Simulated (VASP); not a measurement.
# RbTlSe (P4/nmm) in VASP: relaxation of cell and atoms with PBE

Aim: the relaxation of cell and atoms of RbTlSe with PBE.

Program: VASP 6.6.1. These are calculated values, not measurements. Logs are shortened: lines on timing, memory, paths and dates and some standing lists are left out, and cuts for length are marked.

**1. The cell of the first run**

The structure is tetragonal, space group P4/nmm (No. 129). Conventional cell: a = 5.087 Å, b = 5.087 Å, c = 8.620 Å, α = 90.00°, β = 90.00°, γ = 90.00°. Within 4.6 Å of Rb (site symmetry 4mm) lie 5 Se at 3.50 to 3.72 Å and 4 Tl at 3.95 Å and 4 Rb at 4.42 Å. Tl (site symmetry -4m2) has 4 Se at 3.29 Å and 4 Tl at 3.60 Å and 4 Rb at 3.95 Å within 4.3 Å. Se (site symmetry 4mm) has 4 Tl at 3.29 Å and 5 Rb at 3.50 to 3.72 Å within 4.3 Å.

**2. Relaxation of cell and atoms, PBE**

INCAR

```
PREC = Accurate
ENCUT = 600
EDIFF = 1E-6
ISMEAR = 0
SIGMA = 0.02
LREAL = False
LASPH = True
NELM = 80
ALGO = Normal
ISIF = 3
LWAVE = False
LCHARG = False
GGA = PE
IBRION = 2
NSW = 100
EDIFFG = -0.01
```

KPOINTS

```
Automatic mesh
0
Gamma
  6 6 4
```

POSCAR

```
RbTlSe
1.0
    5.0873867106      0.0000000000      0.0000000000
    0.0000000000      5.0873867106      0.0000000000
    0.0000000000      0.0000000000      8.6195217441
Rb Tl Se
2 2 2
Direct
    0.5000000000      0.0000000000      0.8512035166
    0.0000000000      0.5000000000      0.1487964834
    0.0000000000      0.0000000000      0.5000000000
    0.5000000000      0.5000000000      0.5000000000
    0.5000000000      0.0000000000      0.2570219200
    0.0000000000      0.5000000000      0.7429780800
```

Potentials or basis: VASP PAW PBE potentials, release 64 (Rb_sv, Tl_d, Se).

Launch:

```sh
> cat potpaw_PBE.64/Rb_sv/POTCAR potpaw_PBE.64/Tl_d/POTCAR potpaw_PBE.64/Se/POTCAR > POTCAR
> mpirun -np 1 vasp_std > vasp.out
```

OUTCAR:

```text
PREC = Accurate
   ENCUT = 600
   EDIFF = 1E-6
   ISMEAR = 0
   LREAL = False
   LASPH = True
   NELM = 80
   ISIF = 3
   GGA = PE
   IBRION = 2
   NSW = 100
   EDIFFG = -0.01

 ion  position               nearest neighbor table
   1  0.500  0.000  0.851-   5 3.50   6 3.72   6 3.72   6 3.72   6 3.72   3 3.95   3 3.95   4 3.95
                             4 3.95   2 4.42   2 4.42   2 4.42   2 4.42
   2  0.000  0.500  0.149-   6 3.50   5 3.72   5 3.72   5 3.72   5 3.72   3 3.95   4 3.95   4 3.95
                             3 3.95   1 4.42   1 4.42   1 4.42   1 4.42
   3  0.000  0.000  0.500-   5 3.29   6 3.29   6 3.29   5 3.29   4 3.60   4 3.60   4 3.60   4 3.60
                             1 3.95   2 3.95   2 3.95   1 3.95
   4  0.500  0.500  0.500-   5 3.29   6 3.29   5 3.29   6 3.29   3 3.60   3 3.60   3 3.60   3 3.60
                             2 3.95   1 3.95   2 3.95   1 3.95
   5  0.500  0.000  0.257-   3 3.29   4 3.29   4 3.29   3 3.29   1 3.50   2 3.72   2 3.72   2 3.72
                             2 3.72
   6  0.000  0.500  0.743-   3 3.29   4 3.29   3 3.29   4 3.29   2 3.50   1 3.72   1 3.72   1 3.72
                             1 3.72

  LATTYP: Found a simple tetragonal cell.
 ALAT       =     5.0873867106
 C/A-ratio  =     1.6942926171

  Lattice vectors:

 A1 = (   5.0873867106,   0.0000000000,   0.0000000000)
 A2 = (   0.0000000000,   5.0873867106,   0.0000000000)
 A3 = (   0.0000000000,   0.0000000000,   8.6195217441)

Analysis of symmetry for initial positions (statically):
=====================================================================
 Subroutine PRICEL returns:
 Original cell was already a primitive cell.

 Routine SETGRP: Setting up the symmetry group for a
 simple tetragonal supercell.

 Subroutine GETGRP returns: Found 16 space group operations
 (whereof  8 operations were pure point group operations)
 out of a pool of 16 trial point group operations.

The static configuration has the point symmetry D_2d.
 The point group associated with its full space group is D_4h.

Analysis of symmetry for dynamics (positions and initial velocities):
=====================================================================
 Subroutine PRICEL returns:
 Original cell was already a primitive cell.

 Routine SETGRP: Setting up the symmetry group for a
 simple tetragonal supercell.

 Subroutine GETGRP returns: Found 16 space group operations
 (whereof  8 operations were pure point group operations)
 out of a pool of 16 trial point group operations.

The dynamic configuration has the point symmetry D_2d.
 The point group associated with its full space group is D_4h.

 Subroutine INISYM returns: Found 16 space group operations
 (whereof  8 operations are pure point group operations),
 and found     1 'primitive' translations

----------------------------------------------------------------------------------------

                                     Primitive cell

  volume of cell :     223.0862

  direct lattice vectors                    reciprocal lattice vectors
     5.087386711  0.000000000  0.000000000     0.196564574  0.000000000  0.000000000
     0.000000000  5.087386711  0.000000000     0.000000000  0.196564574  0.000000000
     0.000000000  0.000000000  8.619521744     0.000000000  0.000000000  0.116015718

  length of vectors
     5.087386711  5.087386711  8.619521744     0.196564574  0.196564574  0.116015718

  position of ions in fractional coordinates (direct lattice)
     0.500000000  0.000000000  0.851203517
     0.000000000  0.500000000  0.148796483
     0.000000000  0.000000000  0.500000000
     0.500000000  0.500000000  0.500000000
     0.500000000  0.000000000  0.257021920
     0.000000000  0.500000000  0.742978080

  ion indices of the primitive-cell ions
   primitive index   ion index
                 1           1
                 2           2
                 3           3
                 4           4
                 5           5
                 6           6

----------------------------------------------------------------------------------------

 KPOINTS: Automatic mesh

Automatic generation of k-mesh.
 Grid dimensions read from file:
 generate k-points for:    6    6    4

 Generating k-lattice:

  Cartesian coordinates                     Fractional coordinates (reciprocal lattice)
     0.032760762  0.000000000  0.000000000     0.166666667  0.000000000  0.000000000
     0.000000000  0.032760762  0.000000000     0.000000000  0.166666667  0.000000000
     0.000000000  0.000000000  0.029003929     0.000000000  0.000000000  0.250000000

  Length of vectors
     0.032760762  0.032760762  0.029003929

  Shift w.r.t. Gamma in fractional coordinates (k-lattice)
     0.000000000  0.000000000  0.000000000

 Subroutine IBZKPT returns following result:
 ===========================================

 Found     30 irreducible k-points:

 Following reciprocal coordinates:
            Coordinates               Weight
  0.000000  0.000000  0.000000      1.000000
  0.166667  0.000000  0.000000      4.000000
  0.333333  0.000000  0.000000      4.000000
  0.500000  0.000000  0.000000      2.000000
  0.166667  0.166667  0.000000      4.000000
  0.333333  0.166667  0.000000      8.000000
[... 16 lines left out ...]
  0.333333  0.000000  0.500000      4.000000
  0.500000  0.000000  0.500000      2.000000
 [... further k-points ...]
   k-points           NKPTS =     30   k-points in BZ     NKDIM =     30   number of bands    NBANDS=     33
   number of dos      NEDOS =    301   number of ions     NIONS =      6
   total plane-waves  NPLWV = 123480
   dimension x,y,z NGX =    42 NGY =   42 NGZ =   70
   dimension x,y,z NGXF=    84 NGYF=   84 NGZF=  140
   ions per type =               2   2   2
   NGX,Y,Z   is equivalent  to a cutoff of  13.72, 13.72, 13.50 a.u.
   NGXF,Y,Z  is equivalent  to a cutoff of  27.45, 27.45, 27.00 a.u.
 SYSTEM =  unknown system
   PREC   = accura    normal or accurate (medium, high low for compatibility)
   ISTART =      0    job   : 0-new  1-cont  2-samecut
   ICHARG =      2    charge: 1-file 2-atom 10-const
   ISPIN  =      1    spin polarized calculation?
   LNONCOLLINEAR =      F non collinear calculations
   LSORBIT =      F    spin-orbit coupling
   LASPH  =      T    aspherical Exc in radial PAW
   ENCUT  =  600.0 eV  44.10 Ry    6.64 a.u.  10.16 10.16 17.22*2*pi/ulx,y,z
   NELM   =     80;   NELMIN=  2; NELMDL= -5     # of ELM steps
   EDIFF  = 0.1E-05   stopping-criterion for ELM
   LREAL  =      F    real-space projection
   EDIFFG = -.1E-01   stopping-criterion for IOM
   NSW    =    100    number of steps for IOM
   IBRION =      2    ionic relax: 0-MD 1-quasi-New 2-CG
   NFREE  =      1    steps in history (QN), initial steepest desc. (CG)
   ISIF   =      3    stress and relaxation
   ISYM   =      2    0-nonsym 1-usesym 2-fastsym
   POTIM  = 0.5000    time-step for ionic-motion
   TEBEG  =    0.0;   TEEND  =   0.0 temperature during run
   PSTRESS=    0.0 pullay stress
   NELECT =      56.0000    total number of electrons
   NUPDOWN=      -1.0000    fix difference up-down
   EMIN   =  10.00;   EMAX   =-10.00  energy-range for DOS
   EFERMI =   0.00;   METHOD = LEGACY
   ISMEAR =     0;   SIGMA  =   0.02  broadening in eV -4-tet -1-fermi 0-gaus
   EFERMI_NEDOS =   21; number of points for ismear=-14 and -15
   IALGO  =     38    algorithm
   IMIX   =      4    mixing-type and parameters
     AMIX     =   0.40;   BMIX     =  1.00
     AMIX_MAG =   1.60;   BMIX_MAG =  1.00
  volume/ion in A,a.u.               =      37.18       250.91
  Fermi-wavevector in a.u.,A,eV,Ry     =   1.032714  1.951546 14.510581  1.066498
  Thomas-Fermi vector in A             =   2.166925
   LORBIT       =      0    0 simple, 1 ext, 2 COOP (PROOUT), +10 PAW based schemes
   GGA     = PE    functional components
   LHFCALC =     F    Hartree Fock is set to
   AEXX    =    0.0000 exact exchange contribution
   IVDW    =     0    specifies the selected vdW correction
   LEPSILON=     F    determine dielectric tensor
   LRPA    =     F    only Hartree local field effects (RPA)
 conjugate gradient relaxation of ions
 non-spin polarized calculation
 Gauss-broadening in eV      SIGMA  =   0.02
  energy-cutoff  :      600.00
  volume of cell :      223.09
 maximum number of plane-waves:      7488
 NGX is ok and might be reduce to    42
   NGX = 21   NGY = 21   NGZ = 35

 number of electron      55.9999995 magnetization

 Free energy of the ion-electron system (eV)
  ---------------------------------------------------
  ext. energy  EPLUGINS =         0.00000000
  ---------------------------------------------------
  free energy    TOTEN  =       -17.54209444 eV

  energy without entropy =      -17.54209444  energy(sigma->0) =      -17.54209444

 E-fermi :   1.9146     XC(G=0):  -8.0389

 val. band max:        1.7888301300   @ k =   0.1667   0.1667   0.5000
 cond. band min:       2.7749365429   @ k =   0.0000   0.0000   0.5000
 fundamental gap:      0.9861064129
 Fermi energy:         1.9145860770

 k-point     1 :       0.0000    0.0000    0.0000
  band No.  band energies     occupation
      1     -25.1533      2.00000
      2     -25.1371      2.00000
      3      -9.7136      2.00000
      4      -9.5312      2.00000
      5      -9.3827      2.00000
      6      -9.3209      2.00000
[... 25 lines left out ...]
     32       4.5381      0.00000
     33       5.2706      0.00000

 k-point     2 :       0.1667    0.0000    0.0000
  band No.  band energies     occupation
      1     -25.1519      2.00000
      2     -25.1379      2.00000
      3      -9.7461      2.00000
      4      -9.6307      2.00000
      5      -9.3760      2.00000
      6      -9.3092      2.00000
[... 25 lines left out ...]
     32       4.7873      0.00000
     33       5.1897      0.00000

 k-point     3 :       0.3333    0.0000    0.0000
  band No.  band energies     occupation
      1     -25.1483      2.00000
      2     -25.1402      2.00000
      3      -9.8030      2.00000
      4      -9.7589      2.00000
      5      -9.3296      2.00000
      6      -9.2799      2.00000
[... 25 lines left out ...]
     32       5.0080      0.00000
     33       5.0620      0.00000

 k-point     4 :       0.5000    0.0000    0.0000
  band No.  band energies     occupation
      1     -25.1439      2.00000
      2     -25.1439      2.00000
      3      -9.8186      2.00000
      4      -9.8186      2.00000
      5      -9.2873      2.00000
      6      -9.2873      2.00000
[... 25 lines left out ...]
     32       4.8492      0.00000
     33       5.3518      0.00000

 k-point     5 :       0.1667    0.1667    0.0000
  band No.  band energies     occupation
      1     -25.1507      2.00000
      2     -25.1385      2.00000
      3      -9.7564      2.00000
      4      -9.6795      2.00000
      5      -9.3592      2.00000
      6      -9.3008      2.00000
[... 604 lines left out ...]
 k-point    22 :       0.1667    0.0000    0.5000
  band No.  band energies     occupation
      1     -25.1519      2.00000
      2     -25.1379      2.00000
      3      -9.8127      2.00000
      4      -9.6722      2.00000
      5      -9.3321      2.00000
      6      -9.3014      2.00000
[... 25 lines left out ...]
     32       4.4942      0.00000
     33       6.0563      0.00000

 k-point    23 :       0.3333    0.0000    0.5000
  band No.  band energies     occupation
      1     -25.1483      2.00000
      2     -25.1402      2.00000
      3      -9.8403      2.00000
      4      -9.7505      2.00000
      5      -9.3278      2.00000
      6      -9.2825      2.00000
[... 25 lines left out ...]
     32       4.7786      0.00000
     33       5.8670      0.00000

 k-point    24 :       0.5000    0.0000    0.5000
  band No.  band energies     occupation
      1     -25.1439      2.00000
      2     -25.1439      2.00000
      3      -9.8216      2.00000
      4      -9.8216      2.00000
      5      -9.3078      2.00000
      6      -9.3078      2.00000
[... 25 lines left out ...]
     32       5.0212      0.00000
     33       5.8608      0.00000

 [... further k-points ...]

------------------------ aborting loop because EDIFF is reached ----------------------------------------

  FORCE on cell =-STRESS in cart. coord.  units (eV):
  Direction    XX          YY          ZZ          XY          YZ          ZX
  --------------------------------------------------------------------------------------
  -------------------------------------------------------------------------------------
  Total        0.0414526      0.0414526     -0.0103696      0.0000000      0.0000000      0.0000000
  in kB        0.2977075      0.2977075     -0.0744730      0.0000000      0.0000000      0.0000000
  external PRESSURE =       0.1736473 kB  Pullay stress =       0.0000000 kB

 VOLUME and BASIS-vectors are now :
 -----------------------------------------------------------------------------
  energy-cutoff  :      600.00
  volume of cell :      223.09
      direct lattice vectors                 reciprocal lattice vectors
     5.087386711  0.000000000  0.000000000     0.196564574  0.000000000  0.000000000
     0.000000000  5.087386711  0.000000000     0.000000000  0.196564574  0.000000000
     0.000000000  0.000000000  8.619521744     0.000000000  0.000000000  0.116015718

 POSITION                                       TOTAL-FORCE (eV/Angst)
 -----------------------------------------------------------------------------------
      2.54369      0.00000      7.33697        -0.000000      0.000000     -0.000471
      0.00000      2.54369      1.28255         0.000000      0.000000      0.000471
      0.00000      0.00000      4.30976         0.000000     -0.000000     -0.000000
      2.54369      2.54369      4.30976        -0.000000      0.000000     -0.000000
      2.54369      0.00000      2.21541         0.000000      0.000000      0.006161
      0.00000      2.54369      6.40412         0.000000     -0.000000     -0.006161
 -----------------------------------------------------------------------------------
    total drift:                                0.000000      0.000000     -0.000000

  FREE ENERGIE OF THE ION-ELECTRON SYSTEM (eV)
  ---------------------------------------------------
  free  energy   TOTEN  =       -17.5420944372 eV

  energy  without entropy=      -17.5420944372  energy(sigma->0) =      -17.54209444

 reached required accuracy - stopping structural energy minimisation
```

Wall time 8 min (1 thread of Intel Xeon 8259CL, shared host); peak memory 0.52 GiB.

Results:

```yaml
Free_energy: -17.5421 eV
Pressure_after_relaxing: 0.0 GPa
Largest_force_after_relaxing: 0.006 eV/Å
Band_gap_on_the_k_mesh: 0.99 eV (least direct gap 1.09 eV)
```

Forces in eV/Å, atoms in the order of the input:
```
Rb   0.000  0.000  0.000
Rb   0.000  0.000  0.000
Tl   0.000  0.000  0.000
Tl   0.000  0.000  0.000
Se   0.000  0.000  0.006
Se   0.000  0.000 -0.006
```

Final structure:
```
Rb Tl Se
1.0
     5.08739    0.00000    0.00000
     0.00000    5.08739    0.00000
     0.00000    0.00000    8.61952
Rb Tl Se
2 2 2
Cartesian
  2.5437 0.0000 7.3370
  0.0000 2.5437 1.2826
  0.0000 0.0000 4.3098
  2.5437 2.5437 4.3098
  2.5437 0.0000 2.2154
  0.0000 2.5437 6.4041
```

Caveat: the relaxation stopped at its first step, so nothing moved; spin-orbit coupling is left out, which moves the levels of the heavy elements. A k mesh can miss the band edges.
